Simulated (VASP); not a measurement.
# Pt (Fm-3m) in VASP: single point with PBEsol

Aim: the single point of Pt with PBEsol.

All numbers are computed with VASP 6.6.1; they aren't measurements. Logs are shortened: lines on timing, memory, paths and dates and some standing lists are left out, and cuts for length are marked.

## Step 1: The cell of the first run

It takes space group Fm-3m (No. 225, cubic). The conventional cell has a = 3.918 Å, b = 3.918 Å, c = 3.918 Å, α = 90.00°, β = 90.00°, γ = 90.00°. Within 3.7 Å of Pt (site symmetry m-3m) lie 12 Pt at 2.77 Å.

## Step 2: Single point, PBEsol

The input, INCAR:

```
ALGO = Normal
EDIFF = 1E-6
ENCUT = 500
GGA = PS
GGA_COMPAT = F
ISIF = 2
ISMEAR = 0
LASPH = T
LCHARG = T
LELF = T
LREAL = F
LVHAR = T
LWAVE = F
NBANDS = 11
NELM = 120
PREC = Accurate
SIGMA = 0.1
```

The input, KPOINTS:

```
k-points
0
Gamma
  18 18 18
```

The input, POSCAR:

```
Pt
1.0
    0.0000000000      1.9589913070      1.9589913070
    1.9589913070      0.0000000000      1.9589913070
    1.9589913070      1.9589913070      0.0000000000
Pt
1
Direct
    0.0000000000      0.0000000000      0.0000000000
```

Potentials or basis: VASP PAW PBE potentials, release 64 (Pt).

Run with:

```sh
cat potpaw_PBE.64/Pt/POTCAR > POTCAR
mpirun -np 1 vasp_std > vasp.out
```

OUTCAR:

```text
EDIFF = 1E-6
   ENCUT = 500
   GGA = PS
   ISIF = 2
   ISMEAR = 0
   LASPH = T
   LREAL = F
   NELM = 120
   PREC = Accurate

 ion  position               nearest neighbor table
   1  0.000  0.000  0.000-

  LATTYP: Found a face centered cubic cell.
 ALAT       =     3.9179826140

  Lattice vectors:

 A1 = (   0.0000000000,   1.9589913070,   1.9589913070)
 A2 = (   1.9589913070,   0.0000000000,   1.9589913070)
 A3 = (   1.9589913070,   1.9589913070,   0.0000000000)

Analysis of symmetry for initial positions (statically):
=====================================================================
 Subroutine PRICEL returns:
 Original cell was already a primitive cell.

 Routine SETGRP: Setting up the symmetry group for a
 face centered cubic supercell.

 Subroutine GETGRP returns: Found 48 space group operations
 (whereof 48 operations were pure point group operations)
 out of a pool of 48 trial point group operations.

The static configuration has the point symmetry O_h .

Analysis of symmetry for dynamics (positions and initial velocities):
=====================================================================
 Subroutine PRICEL returns:
 Original cell was already a primitive cell.

 Routine SETGRP: Setting up the symmetry group for a
 face centered cubic supercell.

 Subroutine GETGRP returns: Found 48 space group operations
 (whereof 48 operations were pure point group operations)
 out of a pool of 48 trial point group operations.

The dynamic configuration has the point symmetry O_h .

 Subroutine INISYM returns: Found 48 space group operations
 (whereof 48 operations are pure point group operations),
 and found     1 'primitive' translations

----------------------------------------------------------------------------------------

                                     Primitive cell

  volume of cell :      15.0358

  direct lattice vectors                    reciprocal lattice vectors
     0.000000000  1.958991307  1.958991307    -0.255233394  0.255233394  0.255233394
     1.958991307  0.000000000  1.958991307     0.255233394 -0.255233394  0.255233394
     1.958991307  1.958991307  0.000000000     0.255233394  0.255233394 -0.255233394

  length of vectors
     2.770432075  2.770432075  2.770432075     0.442077206  0.442077206  0.442077206

  position of ions in fractional coordinates (direct lattice)
     0.000000000  0.000000000  0.000000000

  ion indices of the primitive-cell ions
   primitive index   ion index
                 1           1
[... 78 lines left out ...]
   ISIF   =      2    stress and relaxation
   ISYM   =      2    0-nonsym 1-usesym 2-fastsym
   POTIM  = 0.5000    time-step for ionic-motion
   TEBEG  =    0.0;   TEEND  =   0.0 temperature during run
   PSTRESS=    0.0 pullay stress
   NELECT =      10.0000    total number of electrons
   NUPDOWN=      -1.0000    fix difference up-down
   EMIN   =  10.00;   EMAX   =-10.00  energy-range for DOS
   EFERMI =   0.00;   METHOD = LEGACY
   ISMEAR =     0;   SIGMA  =   0.10  broadening in eV -4-tet -1-fermi 0-gaus
   EFERMI_NEDOS =   21; number of points for ismear=-14 and -15
   IALGO  =     38    algorithm
   IMIX   =      4    mixing-type and parameters
     AMIX     =   0.40;   BMIX     =  1.00
     AMIX_MAG =   1.60;   BMIX_MAG =  1.00
  volume/ion in A,a.u.               =      15.04       101.47
  Fermi-wavevector in a.u.,A,eV,Ry     =   1.429000  2.700419 27.783667  2.042042
  Thomas-Fermi vector in A             =   2.549001
   LORBIT       =      0    0 simple, 1 ext, 2 COOP (PROOUT), +10 PAW based schemes
   GGA     = PS    functional components
   LHFCALC =     F    Hartree Fock is set to
   AEXX    =    0.0000 exact exchange contribution
   IVDW    =     0    specifies the selected vdW correction
   LEPSILON=     F    determine dielectric tensor
   LRPA    =     F    only Hartree local field effects (RPA)
 non-spin polarized calculation
 Gauss-broadening in eV      SIGMA  =   0.10
  energy-cutoff  :      500.00
  volume of cell :       15.04
 maximum number of plane-waves:       392
   NGX = 11   NGY = 11   NGZ = 11

 number of electron      10.0000001 magnetization

 Free energy of the ion-electron system (eV)
  ---------------------------------------------------
  ext. energy  EPLUGINS =         0.00000000
  ---------------------------------------------------
  free energy    TOTEN  =        -6.96545656 eV

  energy without entropy =       -6.95481570  energy(sigma->0) =       -6.96013613

 E-fermi :  11.1559     XC(G=0): -13.6463

 val. band max:       11.1553889052   @ k =  -0.3333   0.3889   0.1111
 cond. band min:      11.1670686522   @ k =   0.3889   0.2222   0.0000
 fundamental gap:      0.0116797470
 Fermi energy:        11.1558940201

 k-point     1 :       0.0000    0.0000    0.0000
  band No.  band energies     occupation
      1       0.8242      2.00000
      2       7.3289      2.00000
      3       7.3289      2.00000
      4       7.3289      2.00000
      5       9.5178      2.00000
      6       9.5178      2.00000
      7      25.7704      0.00000
      8      30.7444      0.00000
      9      30.7444      0.00000
     10      30.7444      0.00000
     11      36.0543      0.00000
[... 309 lines left out ...]
 k-point    24 :      -0.2222    0.0556    0.0000
  band No.  band energies     occupation
      1       2.8797      2.00000
      2       6.8249      2.00000
      3       7.7257      2.00000
      4       7.7947      2.00000
      5       9.3162      2.00000
      6      10.0034      2.00000
      7      24.8125      0.00000
      8      27.6907      0.00000
      9      32.2130      0.00000
     10      33.6234      0.00000
     11      34.8814      0.00000

 [... further k-points ...]

------------------------ aborting loop because EDIFF is reached ----------------------------------------

  FORCE on cell =-STRESS in cart. coord.  units (eV):
  Direction    XX          YY          ZZ          XY          YZ          ZX
  --------------------------------------------------------------------------------------
  -------------------------------------------------------------------------------------
  Total       -0.0372928     -0.0372928     -0.0372928      0.0000000     -0.0000000      0.0000000
  in kB       -3.9738139     -3.9738139     -3.9738139      0.0000000     -0.0000000      0.0000000
  external PRESSURE =      -3.9738139 kB  Pullay stress =       0.0000000 kB

 VOLUME and BASIS-vectors are now :
 -----------------------------------------------------------------------------
  energy-cutoff  :      500.00
  volume of cell :       15.04
      direct lattice vectors                 reciprocal lattice vectors
     0.000000000  1.958991307  1.958991307    -0.255233394  0.255233394  0.255233394
     1.958991307  0.000000000  1.958991307     0.255233394 -0.255233394  0.255233394
     1.958991307  1.958991307  0.000000000     0.255233394  0.255233394 -0.255233394

 POSITION                                       TOTAL-FORCE (eV/Angst)
 -----------------------------------------------------------------------------------
      0.00000      0.00000      0.00000         0.000000      0.000000      0.000000
 -----------------------------------------------------------------------------------
    total drift:                                0.000000     -0.000000     -0.000000

  FREE ENERGIE OF THE ION-ELECTRON SYSTEM (eV)
  ---------------------------------------------------
  free  energy   TOTEN  =        -6.9654565648 eV

  energy  without entropy=       -6.9548156963  energy(sigma->0) =       -6.96013613
```

OSZICAR:

```text
N       E                     dE             d eps       ncg     rms          rms(c)
DAV:   1     0.375213139267E+02    0.37521E+02   -0.52579E+03  4402   0.819E+02
DAV:   2    -0.682173019573E+01   -0.44343E+02   -0.42574E+02  4954   0.174E+02
DAV:   3    -0.741865202799E+01   -0.59692E+00   -0.59424E+00  4948   0.190E+01
DAV:   4    -0.742088837948E+01   -0.22364E-02   -0.22362E-02  4943   0.137E+00
DAV:   5    -0.742090593453E+01   -0.17555E-04   -0.17555E-04  5040   0.112E-01    0.134E+01
DAV:   6    -0.701504441516E+01    0.40586E+00   -0.93643E-01  4632   0.764E+00    0.685E+00
DAV:   7    -0.696981904334E+01    0.45225E-01   -0.16147E-01  4965   0.307E+00    0.258E+00
DAV:   8    -0.696576671621E+01    0.40523E-02   -0.69831E-03  4653   0.762E-01    0.680E-01
DAV:   9    -0.696545227200E+01    0.31444E-03   -0.26671E-04  4764   0.148E-01    0.296E-02
DAV:  10    -0.696545637687E+01   -0.41049E-05   -0.43701E-06  5397   0.148E-02    0.524E-03
DAV:  11    -0.696545656484E+01   -0.18798E-06   -0.52323E-08  2649   0.214E-03
   1 F= -.69654566E+01 E0= -.69601361E+01  d E =-.106409E-01
```

stdout:

```text
POSCAR found type information on POSCAR Pt
 POSCAR found :  1 types and       1 ions
 scaLAPACK will be used
 -----------------------------------------------------------------------------
|                                                                             |
|                                                                             |
|     You enforced a specific xc type in the INCAR file but a different       |
|     I HOPE YOU KNOW WHAT YOU ARE DOING!                                     |
|                                                                             |
 -----------------------------------------------------------------------------

 LDA part: xc-table for (Slater+PW92), standard interpolation
 POSCAR, INCAR and KPOINTS ok, starting setup
 FFT: planning ... GRIDC
 FFT: planning ... GRID_SOFT
 FFT: planning ... GRID
 WAVECAR not read
 entering main loop
```

Run time: 21 s. Hardware: 1 thread of Intel Xeon 8481C, shared host; peak memory 0.15 GiB.

What came out:

| Item | Value |
| --- | --- |
| Free energy | -6.9655 eV |
| Pressure | -0.4 GPa |
| Band gap on the k mesh | zero (bands 5 and 6 overlap by 2.24 eV) |

Levels at points of the mesh, in eV from the Fermi level:
```
           k point  band 2  band 3  band 4  band 5  band 6  band 7  band 8  band 9
(0.00, 0.00, 0.00)   -3.83   -3.83   -3.83   -1.64   -1.64   14.61   19.59   19.59
(0.50, 0.00, 0.00)   -3.89   -3.89   -0.56    0.04    0.04    5.82   14.17   18.96
(0.50, 0.50, 0.00)   -6.68    0.02    0.49    0.49    1.70    8.86   11.34   11.34
```

Caveat: the PAW data sets were made with another functional, which shifts forces and pressure a little; spin-orbit coupling is left out, which moves the levels of the heavy elements.
